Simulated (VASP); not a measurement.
# MgAs2C (P1) in VASP: single point with PBEsol

Aim: the single point of MgAs2C with PBEsol.

Everything below comes from runs of VASP 6.6.1. Logs are shortened: lines on timing, memory, paths and dates and some standing lists are left out, and cuts for length are marked.

## Step 1: The cell of the first run

The typed cell holds 8 atoms: a = 5.969 Å, b = 3.039 Å, c = 8.243 Å, α = 79.00°, β = 90.22°, γ = 89.98°.

## Step 2: Single point, PBEsol

Input file INCAR:

```
PREC = Accurate
ENCUT = 840
EDIFF = 1E-6
ISMEAR = -1
SIGMA = 0.05
LREAL = False
LASPH = True
NELM = 120
ALGO = Normal
ISIF = 2
LWAVE = False
LCHARG = False
GGA = PS
NBANDS = 54
GGA_COMPAT = False
```

Input file KPOINTS:

```
Automatic mesh
0
Gamma
  4 6 2
```

Input file POSCAR:

```
MgAs2C
1.0
    5.9691352764     -0.0009912064     -0.0147249416
    0.0022610774      3.0245152345      0.2969572763
   -0.0114436980      0.7751186913      8.2066406864
Mg As C
2 4 2
Direct
    0.0027270475      0.2354141666      0.0241240385
    0.5030508312     -0.2392324210     -0.0345087349
    0.0021515869      0.5880385239      0.3406700721
    0.2275878414     -0.0856945596      0.6628620701
    0.5022491529      0.5794829942      0.3517345993
    0.7798725810     -0.0857984760      0.6630017454
    0.2467577712      0.4960207179      0.5035891547
    0.7593447740      0.4960440194      0.5036443923
```

Potentials or basis: VASP PAW PBE potentials, release 64 (Mg_sv, As_d, C).

Launch:

```console
$ cat potpaw_PBE.64/Mg_sv/POTCAR potpaw_PBE.64/As_d/POTCAR potpaw_PBE.64/C/POTCAR > POTCAR
$ mpirun -np 1 vasp_std > vasp.out
```

OUTCAR:

```text
PREC = Accurate
   ENCUT = 840
   EDIFF = 1E-6
   ISMEAR = -1
   LREAL = False
   LASPH = True
   NELM = 120
   ISIF = 2
   GGA = PS

 ion  position               nearest neighbor table
   1  0.003  0.235  0.024-
   2  0.503  0.761  0.965-
   3  0.002  0.588  0.341-   7 1.96   8 1.96
   4  0.228  0.914  0.663-   7 1.99   7 2.00   6 2.67
   5  0.502  0.579  0.352-   7 1.96   8 1.96
   6  0.780  0.914  0.663-   8 1.99   8 2.00   4 2.67
   7  0.247  0.496  0.504-   5 1.96   3 1.96   4 1.99   4 2.00
   8  0.759  0.496  0.504-   5 1.96   3 1.96   6 1.99   6 2.00

  LATTYP: Found a triclinic cell.
 ALAT       =     8.2233244055
 B/A-ratio  =     0.3695657745
 C/A-ratio  =     0.7258808271
 COS(alpha) =     0.0003376997
 COS(beta)  =     0.0039938990
 COS(gamma) =     0.1782440373

  Lattice vectors:

 A1 = (   0.0137047754,   2.2493965432,  -7.9096834101)
 A2 = (   0.0022610774,   3.0245152345,   0.2969572763)
 A3 = (   5.9691352764,  -0.0009912064,  -0.0147249416)

Analysis of symmetry for initial positions (statically):
=====================================================================
 Subroutine PRICEL returns:
 Original cell was already a primitive cell.

 Routine SETGRP: Setting up the symmetry group for a
 triclinic supercell.

 Subroutine GETGRP returns: Found  1 space group operations
 (whereof  1 operations were pure point group operations)
 out of a pool of  2 trial point group operations.

The static configuration has the point symmetry C_1 .

Analysis of symmetry for dynamics (positions and initial velocities):
=====================================================================
 Subroutine PRICEL returns:
 Original cell was already a primitive cell.

 Routine SETGRP: Setting up the symmetry group for a
 triclinic supercell.

 Subroutine GETGRP returns: Found  1 space group operations
 (whereof  1 operations were pure point group operations)
 out of a pool of  2 trial point group operations.

The dynamic configuration has the point symmetry C_1 .

 Subroutine INISYM returns: Found  1 space group operations
 (whereof  1 operations are pure point group operations),
 and found     1 'primitive' translations

----------------------------------------------------------------------------------------

                                     Primitive cell

  volume of cell :     146.7861

  direct lattice vectors                    reciprocal lattice vectors
     5.969135276 -0.000991206 -0.014724942     0.167529040 -0.000149566  0.000247736
     0.002261077  3.024515234  0.296957276    -0.000022339  0.333726309 -0.031520541
    -0.011443698  0.775118691  8.206640686     0.000301401 -0.012076154  0.122993554

  length of vectors
     5.969153521  3.039059252  8.243172405     0.167529289  0.335211566  0.123585349

  position of ions in fractional coordinates (direct lattice)
     0.002727048  0.235414167  0.024124038
     0.503050831  0.760767579  0.965491265
     0.002151587  0.588038524  0.340670072
     0.227587841  0.914305440  0.662862070
     0.502249153  0.579482994  0.351734599
     0.779872581  0.914201524  0.663001745
     0.246757771  0.496020718  0.503589155
     0.759344774  0.496044019  0.503644392

  ion indices of the primitive-cell ions
   primitive index   ion index
                 1           1
                 2           2
                 3           3
                 4           4
                 5           5
                 6           6
                 7           7
                 8           8

----------------------------------------------------------------------------------------

 KPOINTS: Automatic mesh

Automatic generation of k-mesh.
 Grid dimensions read from file:
 generate k-points for:    4    6    2

 Generating k-lattice:

  Cartesian coordinates                     Fractional coordinates (reciprocal lattice)
     0.041882260 -0.000037391  0.000061934     0.250000000  0.000000000  0.000000000
    -0.000003723  0.055621051 -0.005253424    -0.000000000  0.166666667  0.000000000
     0.000150700 -0.006038077  0.061496777    -0.000000000  0.000000000  0.500000000

  Length of vectors
     0.041882322  0.055868594  0.061792675

  Shift w.r.t. Gamma in fractional coordinates (k-lattice)
     0.000000000  0.000000000  0.000000000

 Subroutine IBZKPT returns following result:
 ===========================================

 Found     28 irreducible k-points:

 Following reciprocal coordinates:
            Coordinates               Weight
  0.000000  0.000000  0.000000      1.000000
  0.250000 -0.000000  0.000000      2.000000
  0.500000 -0.000000  0.000000      1.000000
  0.000000  0.166667  0.000000      2.000000
  0.250000  0.166667  0.000000      2.000000
  0.500000  0.166667  0.000000      2.000000
[... 16 lines left out ...]
  0.250000  0.333333  0.500000      2.000000
  0.500000  0.333333  0.500000      2.000000
 [... further k-points ...]
   k-points           NKPTS =     28   k-points in BZ     NKDIM =     28   number of bands    NBANDS=     54
   number of dos      NEDOS =    301   number of ions     NIONS =      8
   total plane-waves  NPLWV = 134400
   dimension x,y,z NGX =    56 NGY =   30 NGZ =   80
   dimension x,y,z NGXF=   112 NGYF=   60 NGZF=  160
   ions per type =               2   4   2
   NGX,Y,Z   is equivalent  to a cutoff of  15.60, 16.41, 16.13 a.u.
   NGXF,Y,Z  is equivalent  to a cutoff of  31.19, 32.82, 32.27 a.u.
 SYSTEM =  unknown system
   PREC   = accura    normal or accurate (medium, high low for compatibility)
   ISTART =      0    job   : 0-new  1-cont  2-samecut
   ICHARG =      2    charge: 1-file 2-atom 10-const
   ISPIN  =      1    spin polarized calculation?
   LNONCOLLINEAR =      F non collinear calculations
   LSORBIT =      F    spin-orbit coupling
   LASPH  =      T    aspherical Exc in radial PAW
   ENCUT  =  840.0 eV  61.74 Ry    7.86 a.u.  14.11  7.18 19.48*2*pi/ulx,y,z
   NELM   =    120;   NELMIN=  2; NELMDL= -5     # of ELM steps
   EDIFF  = 0.1E-05   stopping-criterion for ELM
   LREAL  =      F    real-space projection
   EDIFFG = 0.1E-04   stopping-criterion for IOM
   NSW    =      0    number of steps for IOM
   IBRION =     -1    ionic relax: 0-MD 1-quasi-New 2-CG
   NFREE  =      0    steps in history (QN), initial steepest desc. (CG)
   ISIF   =      2    stress and relaxation
   ISYM   =      2    0-nonsym 1-usesym 2-fastsym
   POTIM  = 0.5000    time-step for ionic-motion
   TEBEG  =    0.0;   TEEND  =   0.0 temperature during run
   PSTRESS=    0.0 pullay stress
   NELECT =      88.0000    total number of electrons
   NUPDOWN=      -1.0000    fix difference up-down
   EMIN   =  10.00;   EMAX   =-10.00  energy-range for DOS
   EFERMI =   0.00;   METHOD = LEGACY
   ISMEAR =    -1;   SIGMA  =   0.05  broadening in eV -4-tet -1-fermi 0-gaus
   EFERMI_NEDOS =   21; number of points for ismear=-14 and -15
   IALGO  =     38    algorithm
   IMIX   =      4    mixing-type and parameters
     AMIX     =   0.40;   BMIX     =  1.00
     AMIX_MAG =   1.60;   BMIX_MAG =  1.00
  volume/ion in A,a.u.               =      18.35       123.82
  Fermi-wavevector in a.u.,A,eV,Ry     =   1.380408  2.608593 25.926253  1.905526
  Thomas-Fermi vector in A             =   2.505288
   LORBIT       =      0    0 simple, 1 ext, 2 COOP (PROOUT), +10 PAW based schemes
   GGA     = PS    functional components
   LHFCALC =     F    Hartree Fock is set to
   AEXX    =    0.0000 exact exchange contribution
   IVDW    =     0    specifies the selected vdW correction
   LEPSILON=     F    determine dielectric tensor
   LRPA    =     F    only Hartree local field effects (RPA)
 non-spin polarized calculation
  energy-cutoff  :      840.00
  volume of cell :      146.79
 maximum number of plane-waves:      8160
   NGX = 29   NGY = 15   NGZ = 39

 number of electron      88.0000010 magnetization

 Free energy of the ion-electron system (eV)
  ---------------------------------------------------
  ext. energy  EPLUGINS =         0.00000000
  ---------------------------------------------------
  free energy    TOTEN  =       -39.57934726 eV

  energy without entropy =      -39.56586871  energy(sigma->0) =      -39.57260799

 E-fermi :   3.7964     XC(G=0): -10.2558

 val. band max:        3.7405692699   @ k =   0.5000  -0.0000   0.5000
 cond. band min:       3.8743130169   @ k =   0.0000   0.1667   0.5000
 fundamental gap:      0.1337437471
 Fermi energy:         3.7964114676

 k-point     1 :       0.0000    0.0000    0.0000
  band No.  band energies     occupation
      1     -72.1911      2.00000
      2     -72.0727      2.00000
      3     -39.1598      2.00000
      4     -39.1383      2.00000
      5     -39.1165      2.00000
      6     -39.0420      2.00000
[... 46 lines left out ...]
     53       8.5508      0.00000
     54       9.6721      0.00000

 k-point     2 :       0.2500   -0.0000    0.0000
  band No.  band energies     occupation
      1     -72.1911      2.00000
      2     -72.0727      2.00000
      3     -39.1598      2.00000
      4     -39.1383      2.00000
      5     -39.1163      2.00000
      6     -39.0420      2.00000
[... 46 lines left out ...]
     53       8.6035      0.00000
     54       9.2476      0.00000

 k-point     3 :       0.5000   -0.0000    0.0000
  band No.  band energies     occupation
      1     -72.1912      2.00000
      2     -72.0728      2.00000
      3     -39.1598      2.00000
      4     -39.1383      2.00000
      5     -39.1161      2.00000
      6     -39.0420      2.00000
[... 46 lines left out ...]
     53       9.3147      0.00000
     54       9.3568      0.00000
[... 1084 lines left out ...]
 k-point    23 :       0.2500    0.3333    0.5000
  band No.  band energies     occupation
      1     -72.1896      2.00000
      2     -72.0713      2.00000
      3     -39.1606      2.00000
      4     -39.1571      2.00000
      5     -39.1142      2.00000
      6     -39.0401      2.00000
[... 46 lines left out ...]
     53       8.1278      0.00000
     54       8.5365      0.00000

 k-point    24 :       0.5000    0.3333    0.5000
  band No.  band energies     occupation
      1     -72.1896      2.00000
      2     -72.0713      2.00000
      3     -39.1606      2.00000
      4     -39.1571      2.00000
      5     -39.1142      2.00000
      6     -39.0401      2.00000
[... 46 lines left out ...]
     53       8.7924      0.00000
     54       9.1147      0.00000

 [... further k-points ...]
[... 5 lines left out ...]
  --------------------------------------------------------------------------------------
  -------------------------------------------------------------------------------------
  Total       -0.1779070     -0.1399039     -0.1920026     -0.0019858      0.0052133      0.0070226
  in kB       -1.9418639     -1.5270579     -2.0957177     -0.0216756      0.0569030      0.0766520
  external PRESSURE =      -1.8548798 kB  Pullay stress =       0.0000000 kB

 VOLUME and BASIS-vectors are now :
 -----------------------------------------------------------------------------
  energy-cutoff  :      840.00
  volume of cell :      146.79
      direct lattice vectors                 reciprocal lattice vectors
     5.969135276 -0.000991206 -0.014724942     0.167529040 -0.000149566  0.000247736
     0.002261077  3.024515234  0.296957276    -0.000022339  0.333726309 -0.031520541
    -0.011443698  0.775118691  8.206640686     0.000301401 -0.012076154  0.122993554

 POSITION                                       TOTAL-FORCE (eV/Angst)
 -----------------------------------------------------------------------------------
      0.01653      0.73071      0.26785         0.001475      0.002053     -0.000421
      2.99345      3.04882      8.14195         0.000165     -0.001279      0.001682
      0.01027      2.04259      2.97035         0.001643     -0.002959      0.021837
      1.35298      3.27890      5.70803         0.008728     -0.002785     -0.013709
      2.99528      2.02479      3.05125         0.001381     -0.004994      0.023643
      4.64964      3.27815      5.70101        -0.007623     -0.001067     -0.014831
      1.46829      1.89032      4.27644        -0.001999      0.006401     -0.008717
      4.52799      1.88992      4.26935        -0.003770      0.004630     -0.009484
 -----------------------------------------------------------------------------------
    total drift:                                0.004545     -0.000238      0.000885

  FREE ENERGIE OF THE ION-ELECTRON SYSTEM (eV)
  ---------------------------------------------------
  free  energy   TOTEN  =       -39.5793472634 eV

  energy  without entropy=      -39.5658687123  energy(sigma->0) =      -39.57260799
```

Run time: 6.5 min. Hardware: 1 thread of AMD EPYC 7R13 (Zen 3), shared host; peak memory 0.56 GiB.

Results:

| Property | Result |
| --- | --- |
| Free energy | -39.5793 eV |
| Pressure | -0.2 GPa |
| Largest force | 0.024 eV/Å |
| Band gap on the k mesh | zero (bands 44 and 45 overlap by 1.40 eV) |

Forces in eV/Å, atoms in the order of the input:
```
Mg   0.001  0.002  0.000
Mg   0.000 -0.001  0.002
As   0.002 -0.003  0.022
As   0.009 -0.003 -0.014
As   0.001 -0.005  0.024
As  -0.008 -0.001 -0.015
C   -0.002  0.006 -0.009
C   -0.004  0.005 -0.009
```

Levels at points of the mesh, in eV from the Fermi level:
```tsv
k point	band 42	band 43	band 44	band 45	band 46	band 47
(0.00, 0.00, 0.00)	-2.56	0.10	0.84	1.27	1.83	2.23
(0.50, 0.00, 0.00)	-2.11	-2.06	-0.53	1.59	1.81	2.62
(0.00, 0.50, 0.00)	-2.83	-2.54	-0.95	0.09	0.85	1.84
(0.50, 0.50, 0.00)	-2.86	-1.61	-0.41	-0.21	0.43	0.62
(0.00, 0.00, 0.50)	-1.05	-0.98	-0.26	0.69	2.25	2.80
(0.50, 0.00, 0.50)	-1.90	-0.33	-0.06	1.63	2.25	2.65
(0.00, 0.50, 0.50)	-2.82	-2.54	-0.89	0.16	0.83	1.78
(0.50, 0.50, 0.50)	-2.88	-1.63	-0.40	-0.19	0.44	0.68
```

Caveat: the k points lie up to 0.39 Å⁻¹ apart, too coarse for converged energies and pressures of a metal; the PAW data sets were made with another functional, which shifts forces and pressure a little.

The gap in the log of VASP goes by the Fermi energy; the results here count the filled bands.